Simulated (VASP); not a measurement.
# Sc6TeO12 (R-3) in VASP: single point with PBEsol

Aim: the single point of Sc6TeO12 with PBEsol.

Everything below comes from runs of VASP 6.6.1. Logs are shortened: lines on timing, memory, paths and dates and some standing lists are left out, and cuts for length are marked.

## Step 1: The cell of the first run

It takes space group R-3 (No. 148, trigonal). Conventional cell: a = 9.219 Å, b = 9.219 Å, c = 8.707 Å, α = 90.00°, β = 90.00°, γ = 120.00°. Sc (site symmetry 1) has 7 O at 2.03 to 2.64 Å within 2.7 Å. Te (site symmetry -3) has 6 O at 1.93 Å within 2.6 Å. Within 3.1 Å of O (site symmetry 1) lie 1 Te at 1.93 Å and 3 Sc at 2.18 to 2.64 Å and 9 O at 2.63 to 3.04 Å. Within 2.7 Å of O (site symmetry 1) lie 4 Sc at 2.03 to 2.13 Å and 4 O at 2.63 to 2.66 Å.

## Step 2: Single point, PBEsol

INCAR reads:

```
PREC = Accurate
ENCUT = 520
EDIFF = 1E-6
ISMEAR = 0
SIGMA = 0.02
LREAL = Auto
LASPH = True
NELM = 60
ALGO = Normal
ISIF = 2
LWAVE = False
LCHARG = False
GGA = PS
NBANDS = 87
```

KPOINTS reads:

```
Automatic mesh
0
Gamma
  6 6 6
```

POSCAR reads:

```
Sc6TeO12
1.0
    4.6094190097      2.6612493077      2.9022595157
   -4.6094190097      2.6612493077      2.9022595157
    0.0000000000     -5.3224986105      2.9022595203
Sc Te O
6 1 12
Direct
    0.3898334914      0.8544086288      0.6734036882
    0.3265963118      0.6101665086      0.1455913712
    0.1455913712      0.3265963118      0.6101665086
    0.8544086288      0.6734036882      0.3898334914
    0.6734036882      0.3898334914      0.8544086288
    0.6101665086      0.1455913712      0.3265963118
    1.0000000000      0.0000000000      0.0000000000
    0.0422308526      0.9113601953      0.6913283267
    0.3086716733      0.9577691474      0.0886398047
    0.1777580173      0.5885651792      0.4216629904
    0.5783370096      0.8222419827      0.4114348208
    0.0886398047      0.3086716733      0.9577691474
    0.4114348208      0.5783370096      0.8222419827
    0.5885651792      0.4216629904      0.1777580173
    0.9113601953      0.6913283267      0.0422308526
    0.4216629904      0.1777580173      0.5885651792
    0.8222419827      0.4114348208      0.5783370096
    0.6913283267      0.0422308526      0.9113601953
    0.9577691474      0.0886398047      0.3086716733
```

Potentials or basis: VASP PAW PBE potentials, release 64 (Sc_sv, Te, O).

Launch:

```console
cat potpaw_PBE.64/Sc_sv/POTCAR potpaw_PBE.64/Te/POTCAR potpaw_PBE.64/O/POTCAR > POTCAR
mpirun -np 1 vasp_std > vasp.out
```

OUTCAR:

```text
PREC = Accurate
   ENCUT = 520
   EDIFF = 1E-6
   ISMEAR = 0
   LREAL = Auto
   LASPH = True
   NELM = 60
   ISIF = 2
   GGA = PS

 ion  position               nearest neighbor table
   1  0.390  0.854  0.673-  13 2.03  16 2.09  11 2.10  10 2.13  18 2.18   8 2.20   9 2.64   3 3.25
                             2 3.25   6 3.26   5 3.35   4 3.35   7 3.44
   2  0.327  0.610  0.146-  10 2.03  13 2.09  14 2.10  11 2.13  12 2.18   9 2.20  15 2.64   4 3.25
                             1 3.25   5 3.26   6 3.35   3 3.35   7 3.44
   3  0.146  0.327  0.610-  16 2.03  17 2.09  10 2.10  13 2.13  19 2.18  12 2.20   8 2.64   1 3.25
                             5 3.25   4 3.26   6 3.35   2 3.35   7 3.44
   4  0.854  0.673  0.390-  11 2.03  10 2.09  17 2.10  14 2.13   8 2.18  15 2.20  19 2.64   6 3.25
                             2 3.25   3 3.26   1 3.35   5 3.35   7 3.44
   5  0.673  0.390  0.854-  17 2.03  14 2.09  13 2.10  16 2.13  15 2.18  18 2.20  12 2.64   3 3.25
                             6 3.25   2 3.26   1 3.35   4 3.35   7 3.44
   6  0.610  0.146  0.327-  14 2.03  11 2.09  16 2.10  17 2.13   9 2.18  19 2.20  18 2.64   4 3.25
                             5 3.25   1 3.26   2 3.35   3 3.35   7 3.44
   7  0.000  0.000  0.000-  12 1.93  15 1.93   9 1.93  18 1.93   8 1.93  19 1.93   2 3.44   5 3.44
                             4 3.44   3 3.44   1 3.44   6 3.44
   8  0.042  0.911  0.691-   7 1.93   4 2.18   1 2.20   3 2.64
   9  0.309  0.958  0.089-   7 1.93   6 2.18   2 2.20   1 2.64
  10  0.178  0.589  0.422-   2 2.03   4 2.09   3 2.10   1 2.13
  11  0.578  0.822  0.411-   4 2.03   6 2.09   1 2.10   2 2.13
  12  0.089  0.309  0.958-   7 1.93   2 2.18   3 2.20   5 2.64
  13  0.411  0.578  0.822-   1 2.03   2 2.09   5 2.10   3 2.13
  14  0.589  0.422  0.178-   6 2.03   5 2.09   2 2.10   4 2.13
  15  0.911  0.691  0.042-   7 1.93   5 2.18   4 2.20   2 2.64
  16  0.422  0.178  0.589-   3 2.03   1 2.09   6 2.10   5 2.13
  17  0.822  0.411  0.578-   5 2.03   3 2.09   4 2.10   6 2.13
  18  0.691  0.042  0.911-   7 1.93   1 2.18   5 2.20   6 2.64
  19  0.958  0.089  0.309-   7 1.93   3 2.18   6 2.20   4 2.64

  LATTYP: Found a trigonal (rhomboedric) cell.
 ALAT       =     6.0623511760
 COS(alpha) =    -0.1562192407

  Lattice vectors:

 A1 = (   4.6094190097,   2.6612493077,   2.9022595157)
 A2 = (  -4.6094190097,   2.6612493077,   2.9022595157)
 A3 = (   0.0000000000,  -5.3224986105,   2.9022595203)

Analysis of symmetry for initial positions (statically):
=====================================================================
 Subroutine PRICEL returns:
 Original cell was already a primitive cell.

 Routine SETGRP: Setting up the symmetry group for a
 trigonal (rhombohedral) supercell.

 Subroutine GETGRP returns: Found  6 space group operations
 (whereof  6 operations were pure point group operations)
 out of a pool of 12 trial point group operations.

The static configuration has the point symmetry S_6 .

Analysis of symmetry for dynamics (positions and initial velocities):
=====================================================================
 Subroutine PRICEL returns:
 Original cell was already a primitive cell.

 Routine SETGRP: Setting up the symmetry group for a
 trigonal (rhombohedral) supercell.

 Subroutine GETGRP returns: Found  6 space group operations
 (whereof  6 operations were pure point group operations)
 out of a pool of 12 trial point group operations.

The dynamic configuration has the point symmetry S_6 .

 Subroutine INISYM returns: Found  6 space group operations
 (whereof  6 operations are pure point group operations),
 and found     1 'primitive' translations

----------------------------------------------------------------------------------------

                                     Primitive cell

  volume of cell :     213.6089

  direct lattice vectors                    reciprocal lattice vectors
     4.609419010  2.661249308  2.902259516     0.108473541  0.062627228  0.114853042
    -4.609419010  2.661249308  2.902259516    -0.108473541  0.062627228  0.114853042
     0.000000000 -5.322498611  2.902259520     0.000000000 -0.125254456  0.114853042

  length of vectors
     6.062351176  6.062351176  6.062351176     0.169940872  0.169940872  0.169940872

  position of ions in fractional coordinates (direct lattice)
     0.389833491  0.854408629  0.673403688
     0.326596312  0.610166509  0.145591371
     0.145591371  0.326596312  0.610166509
     0.854408629  0.673403688  0.389833491
     0.673403688  0.389833491  0.854408629
     0.610166509  0.145591371  0.326596312
[... 11 lines left out ...]
     0.691328327  0.042230853  0.911360195
     0.957769147  0.088639805  0.308671673

  ion indices of the primitive-cell ions
   primitive index   ion index
                 1           1
                 2           2
                 3           3
                 4           4
                 5           5
                 6           6
[... 11 lines left out ...]
                18          18
                19          19

----------------------------------------------------------------------------------------

 KPOINTS: Automatic mesh

Automatic generation of k-mesh.
 Grid dimensions read from file:
 generate k-points for:    6    6    6

 Generating k-lattice:

  Cartesian coordinates                     Fractional coordinates (reciprocal lattice)
     0.018078923  0.010437871  0.019142174     0.166666667 -0.000000000  0.000000000
    -0.018078923  0.010437871  0.019142174    -0.000000000  0.166666667  0.000000000
     0.000000000 -0.020875743  0.019142174     0.000000000  0.000000000  0.166666667

  Length of vectors
     0.028323479  0.028323479  0.028323479

  Shift w.r.t. Gamma in fractional coordinates (k-lattice)
     0.000000000  0.000000000  0.000000000

 Subroutine IBZKPT returns following result:
 ===========================================

 Found     40 irreducible k-points:

 Following reciprocal coordinates:
            Coordinates               Weight
  0.000000  0.000000  0.000000      1.000000
  0.166667 -0.000000  0.000000      6.000000
  0.333333 -0.000000 -0.000000      6.000000
  0.500000 -0.000000  0.000000      3.000000
  0.166667  0.166667  0.000000      6.000000
  0.333333  0.166667 -0.000000      6.000000
[... 16 lines left out ...]
  0.333333  0.333333  0.166667      6.000000
  0.500000  0.333333  0.166667      6.000000
 [... further k-points ...]
   k-points           NKPTS =     40   k-points in BZ     NKDIM =     40   number of bands    NBANDS=     87
   number of dos      NEDOS =    301   number of ions     NIONS =     19
   total plane-waves  NPLWV = 110592
   dimension x,y,z NGX =    48 NGY =   48 NGZ =   48
   dimension x,y,z NGXF=    96 NGYF=   96 NGZF=   96
   ions per type =               6   1  12
   NGX,Y,Z   is equivalent  to a cutoff of  13.16, 13.16, 13.16 a.u.
   NGXF,Y,Z  is equivalent  to a cutoff of  26.33, 26.33, 26.33 a.u.
 SYSTEM =  unknown system
   PREC   = accura    normal or accurate (medium, high low for compatibility)
   ISTART =      0    job   : 0-new  1-cont  2-samecut
   ICHARG =      2    charge: 1-file 2-atom 10-const
   ISPIN  =      1    spin polarized calculation?
   LNONCOLLINEAR =      F non collinear calculations
   LSORBIT =      F    spin-orbit coupling
   LASPH  =      T    aspherical Exc in radial PAW
   ENCUT  =  520.0 eV  38.22 Ry    6.18 a.u.  11.27 11.27 11.27*2*pi/ulx,y,z
   NELM   =     60;   NELMIN=  2; NELMDL= -5     # of ELM steps
   EDIFF  = 0.1E-05   stopping-criterion for ELM
   LREAL  =      T    real-space projection
   EDIFFG = 0.1E-04   stopping-criterion for IOM
   NSW    =      0    number of steps for IOM
   IBRION =     -1    ionic relax: 0-MD 1-quasi-New 2-CG
   NFREE  =      0    steps in history (QN), initial steepest desc. (CG)
   ISIF   =      2    stress and relaxation
   ISYM   =      2    0-nonsym 1-usesym 2-fastsym
   POTIM  = 0.5000    time-step for ionic-motion
   TEBEG  =    0.0;   TEEND  =   0.0 temperature during run
   PSTRESS=    0.0 pullay stress
   NELECT =     144.0000    total number of electrons
   NUPDOWN=      -1.0000    fix difference up-down
   EMIN   =  10.00;   EMAX   =-10.00  energy-range for DOS
   EFERMI =   0.00;   METHOD = LEGACY
   ISMEAR =     0;   SIGMA  =   0.02  broadening in eV -4-tet -1-fermi 0-gaus
   EFERMI_NEDOS =   21; number of points for ismear=-14 and -15
   IALGO  =     38    algorithm
   IMIX   =      4    mixing-type and parameters
     AMIX     =   0.40;   BMIX     =  1.00
     AMIX_MAG =   1.60;   BMIX_MAG =  1.00
  volume/ion in A,a.u.               =      11.24        75.87
  Fermi-wavevector in a.u.,A,eV,Ry     =   1.435454  2.712615 28.035184  2.060528
  Thomas-Fermi vector in A             =   2.554751
   LORBIT       =      0    0 simple, 1 ext, 2 COOP (PROOUT), +10 PAW based schemes
   GGA     = PS    functional components
   LHFCALC =     F    Hartree Fock is set to
   AEXX    =    0.0000 exact exchange contribution
   IVDW    =     0    specifies the selected vdW correction
   LEPSILON=     F    determine dielectric tensor
   LRPA    =     F    only Hartree local field effects (RPA)
 non-spin polarized calculation
 Gauss-broadening in eV      SIGMA  =   0.02
  energy-cutoff  :      520.00
  volume of cell :      213.61
 maximum number of plane-waves:      5769
 NGX is ok and might be reduce to    48
   NGX = 23   NGY = 23   NGZ = 23

 number of electron     144.0000025 magnetization

 Free energy of the ion-electron system (eV)
  ---------------------------------------------------
  ext. energy  EPLUGINS =         0.00000000
  ---------------------------------------------------
  free energy    TOTEN  =      -165.20379427 eV

  energy without entropy =     -165.20379427  energy(sigma->0) =     -165.20379427

 E-fermi :   3.5372     XC(G=0): -11.4745

 val. band max:        3.4292622191   @ k =   0.0000   0.0000   0.0000
 cond. band min:       6.9137044941   @ k =   0.0000   0.0000   0.0000
 fundamental gap:      3.4844422749
 Fermi energy:         3.5372310290

 k-point     1 :       0.0000    0.0000    0.0000
  band No.  band energies     occupation
      1     -43.4324      2.00000
      2     -43.3859      2.00000
      3     -43.3859      2.00000
      4     -43.3794      2.00000
      5     -43.3794      2.00000
      6     -43.3728      2.00000
[... 76 lines left out ...]
     83       9.2792      0.00000
     84       9.2822      0.00000

 k-point     2 :       0.1667   -0.0000    0.0000
  band No.  band energies     occupation
      1     -43.4301      2.00000
      2     -43.3912      2.00000
      3     -43.3853      2.00000
      4     -43.3793      2.00000
      5     -43.3768      2.00000
      6     -43.3730      2.00000
[... 1903 lines left out ...]
     83       9.1264      0.00000
     84       9.1629      0.00000

 k-point    24 :       0.5000    0.3333    0.1667
  band No.  band energies     occupation
      1     -43.4122      2.00000
      2     -43.4001      2.00000
      3     -43.3947      2.00000
      4     -43.3797      2.00000
      5     -43.3760      2.00000
      6     -43.3733      2.00000
[... 76 lines left out ...]
     83       9.0997      0.00000
     84       9.1610      0.00000

 [... further k-points ...]

 [bands above 84 left out]

------------------------ aborting loop because EDIFF is reached ----------------------------------------

  FORCE on cell =-STRESS in cart. coord.  units (eV):
  Direction    XX          YY          ZZ          XY          YZ          ZX
  --------------------------------------------------------------------------------------
  -------------------------------------------------------------------------------------
  Total        1.3781849      1.3781849      1.2993709      0.0000001     -0.0000000      0.0000000
  in kB       10.3371022     10.3371022      9.7459567      0.0000011     -0.0000000      0.0000000
  external PRESSURE =      10.1400537 kB  Pullay stress =       0.0000000 kB

 VOLUME and BASIS-vectors are now :
 -----------------------------------------------------------------------------
  energy-cutoff  :      520.00
  volume of cell :      213.61
      direct lattice vectors                 reciprocal lattice vectors
     4.609419010  2.661249308  2.902259516     0.108473541  0.062627228  0.114853042
    -4.609419010  2.661249308  2.902259516    -0.108473541  0.062627228  0.114853042
     0.000000000 -5.322498611  2.902259520     0.000000000 -0.125254456  0.114853042

 POSITION                                       TOTAL-FORCE (eV/Angst)
 -----------------------------------------------------------------------------------
     -2.14142     -0.27295      5.56551        -0.017944     -0.019738      0.018692
     -1.30709      1.71805      3.14127        -0.026065      0.005672     -0.018692
     -0.83433     -1.99100      3.14127         0.008121     -0.025409     -0.018692
      0.83433      1.99100      5.56551        -0.008121      0.025409      0.018692
      1.30709     -1.71805      5.56551         0.026065     -0.005672      0.018692
      2.14142      0.27295      3.14127         0.017944      0.019738     -0.018692
[... 11 lines left out ...]
      2.99196     -2.89853      4.77398        -0.002949     -0.015386     -0.004552
      4.00618      1.14185      3.93280         0.011851     -0.010247      0.004552
 -----------------------------------------------------------------------------------
    total drift:                                0.000000      0.000000     -0.000000

  FREE ENERGIE OF THE ION-ELECTRON SYSTEM (eV)
  ---------------------------------------------------
  free  energy   TOTEN  =      -165.2037942720 eV

  energy  without entropy=     -165.2037942720  energy(sigma->0) =     -165.20379427
```

Run time: 21 min. Hardware: 1 thread of Intel Xeon Platinum 8488C (Sapphire Rapids), shared host; peak memory 0.6 GiB.

What came out:

| Property | Result |
| --- | --- |
| Free energy | -165.2038 eV |
| Pressure | 1.0 GPa |
| Largest force | 0.033 eV/Å |
| Band gap on the k mesh | 3.48 eV |

Forces in eV/Å, atoms in the order of the input:
```
Sc  -0.018 -0.020  0.019
Sc  -0.026  0.006 -0.019
Sc   0.008 -0.025 -0.019
Sc  -0.008  0.025  0.019
Sc   0.026 -0.006  0.019
Sc   0.018  0.020 -0.019
Te   0.000  0.000  0.000
O   -0.012  0.010 -0.005
O    0.003  0.015  0.005
O    0.013 -0.011 -0.008
O   -0.003 -0.017  0.008
O   -0.015 -0.005  0.005
O    0.017  0.006  0.008
O   -0.017 -0.006 -0.008
O    0.015  0.005 -0.005
O    0.003  0.017 -0.008
O   -0.013  0.011  0.008
O   -0.003 -0.015 -0.005
O    0.012 -0.010  0.005
```

Caveat: the PAW data sets were made with another functional, which shifts forces and pressure a little; spin-orbit coupling is left out, which moves the levels of the heavy elements. A k mesh can miss the band edges.
